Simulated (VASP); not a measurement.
# BiPt3 (Pm-3m) in VASP: relaxation of cell and atoms with LDA

Aim: the relaxation of cell and atoms of BiPt3 with LDA.

Everything below comes from runs of VASP 6.6.1. Logs are shortened: lines on timing, memory, paths and dates and some standing lists are left out, and cuts for length are marked.

## Step 1: The cell of the first run

The structure is cubic, space group Pm-3m (No. 221). The conventional cell has a = 4.190 Å, b = 4.190 Å, c = 4.190 Å, α = 90.00°, β = 90.00°, γ = 90.00°. Within 3.9 Å of Bi (site symmetry m-3m) lie 12 Pt at 2.96 Å. Within 3.9 Å of Pt (site symmetry 4/mmm) lie 4 Bi at 2.96 Å and 8 Pt at 2.96 Å.

## Step 2: Relaxation of cell and atoms, LDA

File INCAR:

```
SYSTEM = BiPt3
PREC = Accurate
ENCUT = 500
EDIFF = 1E-7
ISMEAR = 1
SIGMA = 0.05
LREAL = .FALSE.
LASPH = .TRUE.
NELM = 120
ALGO = Normal
ISIF = 3
LWAVE = .FALSE.
LCHARG = .FALSE.
GGA = CA
IBRION = 2
NSW = 80
EDIFFG = -0.01
GGA_COMPAT = .FALSE.
NELMIN = 4
```

File KPOINTS:

```
regular mesh
0
G
  4 4 4
  0 0 0
```

File POSCAR:

```
BiPt3
1.0
    4.1900000000      0.0000000000      0.0000000000
    0.0000000000      4.1900000000      0.0000000000
    0.0000000000      0.0000000000      4.1900000000
Bi Pt
1 3
Direct
    0.0000000000      0.0000000000      0.0000000000
    0.0000000000      0.5000000000      0.5000000000
    0.5000000000      0.0000000000      0.5000000000
    0.5000000000      0.5000000000      0.0000000000
```

Potentials or basis: VASP PAW LDA potentials, release 64 (Bi_d, Pt).

On the command line:

```bash
cat potpaw_LDA.64/Bi_d/POTCAR potpaw_LDA.64/Pt/POTCAR > POTCAR
mpirun -np 1 vasp_std > vasp.out
```

OUTCAR:

```text
SYSTEM = BiPt3
   PREC = Accurate
   ENCUT = 500
   EDIFF = 1E-7
   ISMEAR = 1
   LREAL = .FALSE.
   LASPH = .TRUE.
   NELM = 120
   ISIF = 3
   GGA = CA
   IBRION = 2
   NSW = 80
   EDIFFG = -0.01
   NELMIN = 4

 ion  position               nearest neighbor table
   1  0.000  0.000  0.000-   2 2.96   3 2.96   4 2.96   2 2.96   3 2.96   2 2.96   4 2.96   2 2.96
                             3 2.96   4 2.96   3 2.96   4 2.96
   2  0.000  0.500  0.500-   1 2.96   3 2.96   4 2.96   1 2.96   4 2.96   1 2.96   3 2.96   1 2.96
                             3 2.96   4 2.96   4 2.96   3 2.96
   3  0.500  0.000  0.500-   1 2.96   2 2.96   4 2.96   1 2.96   4 2.96   2 2.96   4 2.96   4 2.96
                             1 2.96   2 2.96   1 2.96   2 2.96
   4  0.500  0.500  0.000-   1 2.96   2 2.96   3 2.96   2 2.96   3 2.96   1 2.96   3 2.96   3 2.96
                             1 2.96   2 2.96   2 2.96   1 2.96

  LATTYP: Found a simple cubic cell.
 ALAT       =     4.1900000000

  Lattice vectors:

 A1 = (   4.1900000000,   0.0000000000,   0.0000000000)
 A2 = (   0.0000000000,   4.1900000000,   0.0000000000)
 A3 = (   0.0000000000,   0.0000000000,   4.1900000000)

Analysis of symmetry for initial positions (statically):
=====================================================================
 Subroutine PRICEL returns:
 Original cell was already a primitive cell.

 Routine SETGRP: Setting up the symmetry group for a
 simple cubic supercell.

 Subroutine GETGRP returns: Found 48 space group operations
 (whereof 48 operations were pure point group operations)
 out of a pool of 48 trial point group operations.

The static configuration has the point symmetry O_h .

Analysis of symmetry for dynamics (positions and initial velocities):
=====================================================================
 Subroutine PRICEL returns:
 Original cell was already a primitive cell.

 Routine SETGRP: Setting up the symmetry group for a
 simple cubic supercell.

 Subroutine GETGRP returns: Found 48 space group operations
 (whereof 48 operations were pure point group operations)
 out of a pool of 48 trial point group operations.

The dynamic configuration has the point symmetry O_h .

 Subroutine INISYM returns: Found 48 space group operations
 (whereof 48 operations are pure point group operations),
 and found     1 'primitive' translations

----------------------------------------------------------------------------------------

                                     Primitive cell

  volume of cell :      73.5601

  direct lattice vectors                    reciprocal lattice vectors
     4.190000000  0.000000000  0.000000000     0.238663484  0.000000000  0.000000000
     0.000000000  4.190000000  0.000000000     0.000000000  0.238663484  0.000000000
     0.000000000  0.000000000  4.190000000     0.000000000  0.000000000  0.238663484

  length of vectors
     4.190000000  4.190000000  4.190000000     0.238663484  0.238663484  0.238663484

  position of ions in fractional coordinates (direct lattice)
     0.000000000  0.000000000  0.000000000
     0.000000000  0.500000000  0.500000000
     0.500000000  0.000000000  0.500000000
     0.500000000  0.500000000  0.000000000

  ion indices of the primitive-cell ions
   primitive index   ion index
                 1           1
                 2           2
                 3           3
                 4           4

----------------------------------------------------------------------------------------

 KPOINTS: regular mesh

Automatic generation of k-mesh.
 Grid dimensions read from file:
 generate k-points for:    4    4    4

 Generating k-lattice:

  Cartesian coordinates                     Fractional coordinates (reciprocal lattice)
     0.059665871  0.000000000  0.000000000     0.250000000  0.000000000  0.000000000
     0.000000000  0.059665871  0.000000000     0.000000000  0.250000000  0.000000000
     0.000000000  0.000000000  0.059665871     0.000000000  0.000000000  0.250000000

  Length of vectors
     0.059665871  0.059665871  0.059665871

  Shift w.r.t. Gamma in fractional coordinates (k-lattice)
     0.000000000  0.000000000  0.000000000

 Subroutine IBZKPT returns following result:
 ===========================================

 Found     10 irreducible k-points:

 Following reciprocal coordinates:
            Coordinates               Weight
  0.000000  0.000000  0.000000      1.000000
  0.250000  0.000000  0.000000      6.000000
  0.500000  0.000000  0.000000      3.000000
  0.250000  0.250000  0.000000     12.000000
  0.500000  0.250000  0.000000     12.000000
  0.500000  0.500000  0.000000      3.000000
  0.250000  0.250000  0.250000      8.000000
  0.500000  0.250000  0.250000     12.000000
  0.500000  0.500000  0.250000      6.000000
  0.500000  0.500000  0.500000      1.000000
   k-points           NKPTS =     10   k-points in BZ     NKDIM =     10   number of bands    NBANDS=     27
   number of dos      NEDOS =    301   number of ions     NIONS =      4
   total plane-waves  NPLWV =  32768
   dimension x,y,z NGX =    32 NGY =   32 NGZ =   32
   dimension x,y,z NGXF=    64 NGYF=   64 NGZF=   64
   ions per type =               1   3
   NGX,Y,Z   is equivalent  to a cutoff of  12.70, 12.70, 12.70 a.u.
   NGXF,Y,Z  is equivalent  to a cutoff of  25.39, 25.39, 25.39 a.u.
 SYSTEM =  BiPt3
   PREC   = accura    normal or accurate (medium, high low for compatibility)
   ISTART =      0    job   : 0-new  1-cont  2-samecut
   ICHARG =      2    charge: 1-file 2-atom 10-const
   ISPIN  =      1    spin polarized calculation?
   LNONCOLLINEAR =      F non collinear calculations
   LSORBIT =      F    spin-orbit coupling
   LASPH  =      T    aspherical Exc in radial PAW
   ENCUT  =  500.0 eV  36.75 Ry    6.06 a.u.   7.64  7.64  7.64*2*pi/ulx,y,z
   NELM   =    120;   NELMIN=  4; NELMDL= -5     # of ELM steps
   EDIFF  = 0.1E-06   stopping-criterion for ELM
   LREAL  =      F    real-space projection
   EDIFFG = -.1E-01   stopping-criterion for IOM
   NSW    =     80    number of steps for IOM
   IBRION =      2    ionic relax: 0-MD 1-quasi-New 2-CG
   NFREE  =      1    steps in history (QN), initial steepest desc. (CG)
   ISIF   =      3    stress and relaxation
   ISYM   =      2    0-nonsym 1-usesym 2-fastsym
   POTIM  = 0.5000    time-step for ionic-motion
   TEBEG  =    0.0;   TEEND  =   0.0 temperature during run
   PSTRESS=    0.0 pullay stress
   NELECT =      45.0000    total number of electrons
   NUPDOWN=      -1.0000    fix difference up-down
   EMIN   =  10.00;   EMAX   =-10.00  energy-range for DOS
   EFERMI =   0.00;   METHOD = LEGACY
   ISMEAR =     1;   SIGMA  =   0.05  broadening in eV -4-tet -1-fermi 0-gaus
   EFERMI_NEDOS =   21; number of points for ismear=-14 and -15
   IALGO  =     38    algorithm
   IMIX   =      4    mixing-type and parameters
     AMIX     =   0.40;   BMIX     =  1.00
     AMIX_MAG =   1.60;   BMIX_MAG =  1.00
  volume/ion in A,a.u.               =      18.39       124.10
  Fermi-wavevector in a.u.,A,eV,Ry     =   1.389734  2.626216 26.277752  1.931360
  Thomas-Fermi vector in A             =   2.513736
   LORBIT       =      0    0 simple, 1 ext, 2 COOP (PROOUT), +10 PAW based schemes
   GGA     = CA    functional components
   LHFCALC =     F    Hartree Fock is set to
   AEXX    =    0.0000 exact exchange contribution
   IVDW    =     0    specifies the selected vdW correction
   LEPSILON=     F    determine dielectric tensor
   LRPA    =     F    only Hartree local field effects (RPA)
 conjugate gradient relaxation of ions
 non-spin polarized calculation
 Methfessel and Paxton  Order N= 1 SIGMA  =   0.05
  energy-cutoff  :      500.00
  volume of cell :       73.56
 maximum number of plane-waves:      1888
 NGX is ok and might be reduce to    32

--------------------------------------- Ionic step        1  -------------------------------------------

 number of electron      45.0000003 magnetization

 Free energy of the ion-electron system (eV)
  ---------------------------------------------------
  ext. energy  EPLUGINS =         0.00000000
  ---------------------------------------------------
  free energy    TOTEN  =       -26.70087832 eV

  energy without entropy =      -26.70178192  energy(sigma->0) =      -26.70117952

------------------------ aborting loop because EDIFF is reached ----------------------------------------

  FORCE on cell =-STRESS in cart. coord.  units (eV):
  Direction    XX          YY          ZZ          XY          YZ          ZX
  --------------------------------------------------------------------------------------
  -------------------------------------------------------------------------------------
  Total       -5.4445382     -5.4445382     -5.4445382      0.0000000      0.0000000     -0.0000000
  in kB     -118.5849461   -118.5849461   -118.5849461      0.0000000      0.0000000     -0.0000000
  external PRESSURE =    -118.5849461 kB  Pullay stress =       0.0000000 kB
[... 213 lines left out ...]
  energy  without entropy=      -26.8940726420  energy(sigma->0) =      -26.89505093

--------------------------------------- Ionic step        7  -------------------------------------------

 number of electron      44.9999988 magnetization

 Free energy of the ion-electron system (eV)
  ---------------------------------------------------
  ext. energy  EPLUGINS =         0.00000000
  ---------------------------------------------------
  free energy    TOTEN  =       -26.89561072 eV

  energy without entropy =      -26.89404150  energy(sigma->0) =      -26.89508765

 E-fermi :  11.3269     XC(G=0): -13.1125

 val. band max:       11.2996498231   @ k =   0.5000   0.0000   0.0000
 cond. band min:      11.3560851412   @ k =   0.5000   0.5000   0.2500
 fundamental gap:      0.0564353181
 Fermi energy:        11.3269292773

 k-point     1 :       0.0000    0.0000    0.0000
  band No.  band energies     occupation
      1     -12.0006      2.00000
      2     -12.0006      2.00000
      3     -11.9832      2.00000
      4     -11.9832      2.00000
      5     -11.9832      2.00000
      6      -2.5256      2.00000
[... 320 lines left out ...]
  FREE ENERGIE OF THE ION-ELECTRON SYSTEM (eV)
  ---------------------------------------------------
  free  energy   TOTEN  =       -26.8956107199 eV

  energy  without entropy=      -26.8940415030  energy(sigma->0) =      -26.89508765

 reached required accuracy - stopping structural energy minimisation
```

Wall time 71 s (1 thread of Intel Xeon 8481C, shared host); peak memory 0.17 GiB.

Results:

- Free energy: -26.8956 eV
- Relaxed volume: 17.16 Å³/atom
- Relaxed cell: a = 4.095 Å, b = 4.095 Å, c = 4.095 Å, α = 90.00°, β = 90.00°, γ = 90.00°
- Space group after relaxing (to 0.1 Å): Pm-3m (No. 221)
- Energy gained by relaxing: 48.7 meV/atom
- Ionic steps: 7
- Pressure after relaxing: 0.0 GPa
- Band gap on the k mesh: zero (an odd number of electrons rules out a gap without spin polarisation)

The path:
| step | energy change (eV) | largest force (eV/Å) | pressure (GPa) | volume (Å³) |
| --- | --- | --- | --- | --- |
| 1 | 0.0000 | 0.0000 | -11.86 | 73.56 |
| 2 | 0.7037 | 0.0000 | 37.96 | 60.00 |
| 3 | -0.1943 | 0.0000 | -0.61 | 68.85 |
| 4 | -0.1947 | 0.0000 | -0.12 | 68.69 |
| 5 | -0.1947 | 0.0000 | 0.16 | 68.59 |
| 6 | -0.1947 | 0.0000 | -0.26 | 68.73 |
| 7 | -0.1947 | 0.0000 | -0.01 | 68.65 |

Final structure:
```yaml
crystal:
  lattice:
    - [4.09457, 0.00000, 0.00000]
    - [0.00000, 4.09457, 0.00000]
    - [0.00000, 0.00000, 4.09457]
  atoms:
    - { symbol: Bi, position: [0.00000, 0.00000, 0.00000] }
    - { symbol: Pt, position: [0.00000, 0.50000, 0.50000] }
    - { symbol: Pt, position: [0.50000, 0.00000, 0.50000] }
    - { symbol: Pt, position: [0.50000, 0.50000, 0.00000] }
```

Caveat: the k points lie up to 0.38 Å⁻¹ apart in the final cell, too coarse for converged energies and pressures of a metal; spin-orbit coupling is left out, which moves the levels of the heavy elements.

The gap in the log of VASP goes by the Fermi energy; the results here count the filled bands.